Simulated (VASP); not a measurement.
Runs of VASP 6.6.1 on RbCd. The structure is that of space group Pm-3m (No. 221), or close to it. The cells are those of the table. The cell was generated, and may not be a known phase.

```tsv
task	cell	k mesh	cutoff (eV)	gap on the mesh (eV)	pressure (GPa)	relaxed volume (Å³/atom)
relaxation of cell and atoms	relaxed from a = 4.452 Å, 2 atoms	12 × 12 × 12	600	none	0.0	46.98
relaxation of cell and atoms	relaxed from a = 4.550 Å, 2 atoms	12 × 12 × 12	600	none	0.0	-
single point	a = 4.452 Å, 2 atoms	4 × 4 × 4	520	none	0.2	-
single point	a = 4.550 Å, 2 atoms	12 × 12 × 12	520	none	0.1	-
relaxation of cell and atoms	relaxed from a = 4.065 Å, 2 atoms	4 × 4 × 4	600	none	0.1	(a)
```

Alike in all rows: level PBE; potentials or basis VASP PAW PBE potentials, release 64 (Rb_sv, Cd); no spin polarisation; smearing gaussian 0.1 eV.

Q: Fill in the values left out.

A: (a) 44.54.

Caveats: some runs use coarse meshes; the relaxation stopped at its first step, so nothing moved (at least some runs); the volume moved by over 15 % at a fixed basis, so the end points are rough (at least some runs).

A k mesh can miss the band edges, and the runs leave out spin-orbit coupling on Cd, Rb.

A gap of «none» marks levels without a gap at the run's occupations.

Wall time of the runs with 2 atoms in the input: PBE single point (2 runs), 21 s to 2.1 min each; PBE cell relaxation (3 runs), 50 s to 4.1 min each. They ran on one MPI rank of Intel Xeon Platinum 8375C (Ice Lake). Launch command: `mpirun -np 1 vasp_std > vasp.out`. This isn't a like-for-like benchmark. The hosts were shared with other jobs.
